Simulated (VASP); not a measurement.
# SnO in VASP: single point with PBE+D3(BJ)

Aim: the single point of SnO with PBE+D3(BJ).

All numbers are computed with VASP 6.6.1; they aren't measurements. Logs are shortened: lines on timing, memory, paths and dates and some standing lists are left out, and cuts for length are marked.

**1. The cell of the first run**

The cell holds a slab with vacuum, 8 atoms: a = 3.936 Å, b = 3.377 Å, c = 22.828 Å, α = 90.00°, β = 90.00°, γ = 90.00°.

**2. Single point, PBE+D3(BJ)**

INCAR

```
SYSTEM = SnO
PREC = Accurate
ENCUT = 520
EDIFF = 1E-6
ISMEAR = 0
SIGMA = 0.05
LREAL = .FALSE.
LASPH = .TRUE.
NELM = 120
ALGO = Normal
ISIF = 2
LWAVE = .FALSE.
LCHARG = .FALSE.
LDIPOL = .TRUE.
IDIPOL = 3
DIPOL = 0.5 0.5 0.397
GGA = PE
IVDW = 12
NBANDS = 50
GGA_COMPAT = .FALSE.
NELMDL = -8
```

KPOINTS

```
regular mesh
0
G
  7 8 1
  0 0 0
```

POSCAR

```
SnO
1.0
    3.9359697950      0.0000000000      0.0000000000
    0.0000000000      3.3768435155      0.0000000000
    0.0000000000      0.0000000000     22.8280442320
Sn O
4 4
Direct
    0.1287884791      0.2500000000      0.3138254878
    0.6287884791      0.7500000000      0.1971259541
   -0.3712115209     -0.2500000000      0.5969869382
    0.1287884791      0.2500000000      0.4802874046
    0.4312115209      0.7500000000      0.2846501979
   -0.0687884791      0.2500000000      0.2263012440
   -0.0687884791      0.2500000000      0.5678116484
   -0.5687884791     -0.2500000000      0.5094626945
```

Potentials or basis: VASP PAW PBE potentials, release 64 (Sn_d, O).

The run is started by

```bash
$ cat potpaw_PBE.64/Sn_d/POTCAR potpaw_PBE.64/O/POTCAR > POTCAR
$ mpirun -np 1 vasp_std > vasp.out
```

OUTCAR:

```text
SYSTEM = SnO
   PREC = Accurate
   ENCUT = 520
   EDIFF = 1E-6
   ISMEAR = 0
   LREAL = .FALSE.
   LASPH = .TRUE.
   NELM = 120
   ISIF = 2
   GGA = PE
   IVDW = 12
   NELMDL = -8
 IVDW          = 12

 ion  position               nearest neighbor table
   1  0.129  0.250  0.314-   6 2.14   5 2.17   5 2.17   2 3.72   2 3.72   2 3.72   2 3.72
   2  0.629  0.750  0.197-   5 2.14   6 2.17   6 2.17   1 3.72   1 3.72   1 3.72   1 3.72
   3  0.629  0.750  0.597-   8 2.14   7 2.17   7 2.17   4 3.72   4 3.72   4 3.72   4 3.72
   4  0.129  0.250  0.480-   7 2.14   8 2.17   8 2.17   3 3.72   3 3.72   3 3.72   3 3.72
   5  0.431  0.750  0.285-   2 2.14   1 2.17   1 2.17
   6  0.931  0.250  0.226-   1 2.14   2 2.17   2 2.17
   7  0.931  0.250  0.568-   4 2.14   3 2.17   3 2.17
   8  0.431  0.750  0.509-   3 2.14   4 2.17   4 2.17

  LATTYP: Found a simple orthorhombic cell.
 ALAT       =     3.3768435155
 B/A-ratio  =     1.1655766034
 C/A-ratio  =     6.7601723702

  Lattice vectors:

 A1 = (   0.0000000000,  -3.3768435155,   0.0000000000)
 A2 = (   3.9359697950,   0.0000000000,   0.0000000000)
 A3 = (   0.0000000000,   0.0000000000,  22.8280442320)

Analysis of symmetry for initial positions (statically):
=====================================================================
 Subroutine PRICEL returns:
 Original cell was already a primitive cell.

 Routine SETGRP: Setting up the symmetry group for a
 simple orthorhombic supercell.

 Subroutine GETGRP returns: Found  4 space group operations
 (whereof  1 operations were pure point group operations)
 out of a pool of  8 trial point group operations.

The static configuration has the point symmetry C_1 .
 The point group associated with its full space group is C_2v.

Analysis of symmetry for dynamics (positions and initial velocities):
=====================================================================
 Subroutine PRICEL returns:
 Original cell was already a primitive cell.

 Routine SETGRP: Setting up the symmetry group for a
 simple orthorhombic supercell.

 Subroutine GETGRP returns: Found  4 space group operations
 (whereof  1 operations were pure point group operations)
 out of a pool of  8 trial point group operations.

The dynamic configuration has the point symmetry C_1 .
 The point group associated with its full space group is C_2v.

 Subroutine INISYM returns: Found  4 space group operations
 (whereof  1 operations are pure point group operations),
 and found     1 'primitive' translations

----------------------------------------------------------------------------------------

                                     Primitive cell

  volume of cell :     303.4111

  direct lattice vectors                    reciprocal lattice vectors
     3.935969795  0.000000000  0.000000000     0.254066990  0.000000000  0.000000000
     0.000000000  3.376843516  0.000000000     0.000000000  0.296134540  0.000000000
     0.000000000  0.000000000 22.828044232     0.000000000  0.000000000  0.043805768

  length of vectors
     3.935969795  3.376843516 22.828044232     0.254066990  0.296134540  0.043805768

  position of ions in fractional coordinates (direct lattice)
     0.128788479  0.250000000  0.313825488
     0.628788479  0.750000000  0.197125954
     0.628788479  0.750000000  0.596986938
     0.128788479  0.250000000  0.480287405
     0.431211521  0.750000000  0.284650198
     0.931211521  0.250000000  0.226301244
     0.931211521  0.250000000  0.567811648
     0.431211521  0.750000000  0.509462695

  ion indices of the primitive-cell ions
   primitive index   ion index
                 1           1
                 2           2
                 3           3
                 4           4
                 5           5
                 6           6
                 7           7
                 8           8

----------------------------------------------------------------------------------------

 KPOINTS: regular mesh

Automatic generation of k-mesh.
 Grid dimensions read from file:
 generate k-points for:    7    8    1

 Generating k-lattice:

  Cartesian coordinates                     Fractional coordinates (reciprocal lattice)
     0.036295284  0.000000000  0.000000000     0.142857143  0.000000000  0.000000000
     0.000000000  0.037016817  0.000000000     0.000000000  0.125000000  0.000000000
     0.000000000  0.000000000  0.043805768     0.000000000  0.000000000  1.000000000

  Length of vectors
     0.036295284  0.037016817  0.043805768

  Shift w.r.t. Gamma in fractional coordinates (k-lattice)
     0.000000000  0.000000000  0.000000000

 Subroutine IBZKPT returns following result:
 ===========================================

 Found     20 irreducible k-points:

 Following reciprocal coordinates:
            Coordinates               Weight
  0.000000  0.000000  0.000000      1.000000
  0.142857  0.000000  0.000000      2.000000
  0.285714  0.000000  0.000000      2.000000
  0.428571  0.000000  0.000000      2.000000
  0.000000  0.125000  0.000000      2.000000
  0.142857  0.125000  0.000000      4.000000
[... 12 lines left out ...]
  0.285714  0.500000  0.000000      2.000000
  0.428571  0.500000  0.000000      2.000000
   k-points           NKPTS =     20   k-points in BZ     NKDIM =     20   number of bands    NBANDS=     50
   number of dos      NEDOS =    301   number of ions     NIONS =      8
   total plane-waves  NPLWV = 151200
   dimension x,y,z NGX =    30 NGY =   28 NGZ =  180
   dimension x,y,z NGXF=    60 NGYF=   56 NGZF=  360
   ions per type =               4   4
   NGX,Y,Z   is equivalent  to a cutoff of  12.67, 13.78, 13.11 a.u.
   NGXF,Y,Z  is equivalent  to a cutoff of  25.34, 27.57, 26.22 a.u.
 SYSTEM =  SnO
   PREC   = accura    normal or accurate (medium, high low for compatibility)
   ISTART =      0    job   : 0-new  1-cont  2-samecut
   ICHARG =      2    charge: 1-file 2-atom 10-const
   ISPIN  =      1    spin polarized calculation?
   LNONCOLLINEAR =      F non collinear calculations
   LSORBIT =      F    spin-orbit coupling
   LASPH  =      T    aspherical Exc in radial PAW
   ENCUT  =  520.0 eV  38.22 Ry    6.18 a.u.   7.32  6.28 42.45*2*pi/ulx,y,z
   NELM   =    120;   NELMIN=  2; NELMDL= -8     # of ELM steps
   EDIFF  = 0.1E-05   stopping-criterion for ELM
   LREAL  =      F    real-space projection
   EDIFFG = 0.1E-04   stopping-criterion for IOM
   NSW    =      0    number of steps for IOM
   IBRION =     -1    ionic relax: 0-MD 1-quasi-New 2-CG
   NFREE  =      0    steps in history (QN), initial steepest desc. (CG)
   ISIF   =      2    stress and relaxation
   ISYM   =      2    0-nonsym 1-usesym 2-fastsym
   POTIM  = 0.5000    time-step for ionic-motion
   TEBEG  =    0.0;   TEEND  =   0.0 temperature during run
   PSTRESS=    0.0 pullay stress
   NELECT =      80.0000    total number of electrons
   NUPDOWN=      -1.0000    fix difference up-down
   EMIN   =  10.00;   EMAX   =-10.00  energy-range for DOS
   EFERMI =   0.00;   METHOD = LEGACY
   ISMEAR =     0;   SIGMA  =   0.05  broadening in eV -4-tet -1-fermi 0-gaus
   EFERMI_NEDOS =   21; number of points for ismear=-14 and -15
   IALGO  =     38    algorithm
   IMIX   =      4    mixing-type and parameters
     AMIX     =   0.40;   BMIX     =  1.00
     AMIX_MAG =   1.60;   BMIX_MAG =  1.00
  volume/ion in A,a.u.               =      37.93       255.94
  Fermi-wavevector in a.u.,A,eV,Ry     =   1.049770  1.983779 14.993866  1.102018
  Thomas-Fermi vector in A             =   2.184747
   LORBIT       =      0    0 simple, 1 ext, 2 COOP (PROOUT), +10 PAW based schemes
   GGA     = PE    functional components
   LHFCALC =     F    Hartree Fock is set to
   AEXX    =    0.0000 exact exchange contribution
   IVDW    =    12    specifies the selected vdW correction
   LEPSILON=     F    determine dielectric tensor
   LRPA    =     F    only Hartree local field effects (RPA)
 non-spin polarized calculation
 Gauss-broadening in eV      SIGMA  =   0.05
  energy-cutoff  :      520.00
  volume of cell :      303.41
 maximum number of plane-waves:      8223
 NGX is ok and might be reduce to    30
   NGX = 15   NGY = 13   NGZ = 85

 dipolmoment           0.000000      0.000000      0.000141 electrons x Angstroem

 number of electron      80.0000018 magnetization

 dipolmoment           0.000000      0.000000     -0.000014 electrons x Angstroem

 Free energy of the ion-electron system (eV)
  ---------------------------------------------------
  ext. energy  EPLUGINS =         0.00000000
  ---------------------------------------------------
  free energy    TOTEN  =       -44.67297369 eV

  energy without entropy =      -44.67297369  energy(sigma->0) =      -44.67297369

 E-fermi :   0.3933     XC(G=0):  -5.5409

 val. band max:        0.1007277810   @ k =   0.1429   0.5000   0.0000
 cond. band min:       1.8377172003   @ k =   0.0000   0.5000   0.0000
 fundamental gap:      1.7369894193
 Fermi energy:         0.3932884818

 k-point     1 :       0.0000    0.0000    0.0000
  band No.  band energies     occupation
      1     -20.8148      2.00000
      2     -20.8106      2.00000
      3     -20.5035      2.00000
      4     -20.5028      2.00000
      5     -20.4406      2.00000
      6     -20.4380      2.00000
[... 42 lines left out ...]
     49       6.0849      0.00000
     50       6.5174      0.00000

 k-point     2 :       0.1429    0.0000    0.0000
  band No.  band energies     occupation
      1     -20.8042      2.00000
      2     -20.8000      2.00000
      3     -20.5198      2.00000
      4     -20.5184      2.00000
      5     -20.4344      2.00000
      6     -20.4317      2.00000
[... 946 lines left out ...]
 k-point    20 :       0.4286    0.5000    0.0000
  band No.  band energies     occupation
      1     -20.8171      2.00000
      2     -20.8161      2.00000
      3     -20.8043      2.00000
      4     -20.8014      2.00000
      5     -20.4097      2.00000
      6     -20.4097      2.00000
[... 42 lines left out ...]
     49       6.3722      0.00000
     50       6.7962      0.00000

------------------------ aborting loop because EDIFF is reached ----------------------------------------

 vacuum level on the upper side and lower side of the slab       (xc-potential included)        -0.213        -0.214

 Edisp (eV)   -1.35318

 E8    (eV) :    -0.6005

  FORCE on cell =-STRESS in cart. coord.  units (eV):
  Direction    XX          YY          ZZ          XY          YZ          ZX
  --------------------------------------------------------------------------------------
  -------------------------------------------------------------------------------------
  Total       0.17737     0.12522     1.24684     0.00000     0.00000     0.00000
  in kB       0.93661     0.66124     6.58401     0.00000     0.00000     0.00000
  external pressure =        2.73 kB  Pullay stress =        0.00 kB

 VOLUME and BASIS-vectors are now :
 -----------------------------------------------------------------------------
  energy-cutoff  :      520.00
  volume of cell :      303.41
      direct lattice vectors                 reciprocal lattice vectors
     3.935969795  0.000000000  0.000000000     0.254066990  0.000000000  0.000000000
     0.000000000  3.376843516  0.000000000     0.000000000  0.296134540  0.000000000
     0.000000000  0.000000000 22.828044232     0.000000000  0.000000000  0.043805768

 POSITION                                       TOTAL-FORCE (eV/Angst)
 -----------------------------------------------------------------------------------
      0.50691      0.84421      7.16402        -0.053749      0.000000     -0.118112
      2.47489      2.53263      4.50000        -0.013489      0.000000     -0.086051
      2.47489      2.53263     13.62804        -0.013489     -0.000000      0.086051
      0.50691      0.84421     10.96402        -0.053749      0.000000      0.118112
      1.69724      2.53263      6.49801         0.064241     -0.000000      0.074148
      3.66522      0.84421      5.16601         0.002998     -0.000000     -0.070198
      3.66522      0.84421     12.96203         0.002998     -0.000000      0.070198
      1.69724      2.53263     11.63004         0.064241     -0.000000     -0.074148
 -----------------------------------------------------------------------------------
    total drift:                               -0.001239      0.000000     -0.000818

  FREE ENERGIE OF THE ION-ELECTRON SYSTEM (eV)
  ---------------------------------------------------
  free  energy   TOTEN  =       -46.0261498334 eV

  energy  without entropy=      -46.0261498334  energy(sigma->0) =      -46.02614983

 vacuum level on the upper side and lower side of the slab         4.983         4.984
```

Run time: 13 min. Hardware: 1 thread of Oxide Virtual Turin-like, shared host; peak memory 0.49 GiB.

Results:

```yaml
Free_energy: -46.0261 eV
Largest_force: 0.130 eV/Å
Band_gap_on_the_k_mesh: 1.74 eV
Dispersion_energy_per_atom: -0.169 eV
```

Forces in eV/Å, atoms in the order of the input:
```
Sn  -0.054  0.000 -0.118
Sn  -0.013  0.000 -0.086
Sn  -0.013  0.000  0.086
Sn  -0.054  0.000  0.118
O    0.064  0.000  0.074
O    0.003  0.000 -0.070
O    0.003  0.000  0.070
O    0.064  0.000 -0.074
```

Levels at points of the mesh, in eV from the valence-band top:
```csv
k point,band 36,band 37,band 38,band 39,band 40,band 41,band 42,band 43,band 44,band 45
"(0.00, 0.00, 0.00)",-2.37,-1.77,-1.68,-0.92,-0.24,3.02,3.23,3.33,4.28,4.56
"(0.00, 0.50, 0.00)",-2.32,-1.42,-0.64,-0.64,0.00,1.74,2.27,2.31,2.70,5.57
```

Caveat: spin-orbit coupling is left out, which moves the levels of the heavy elements.
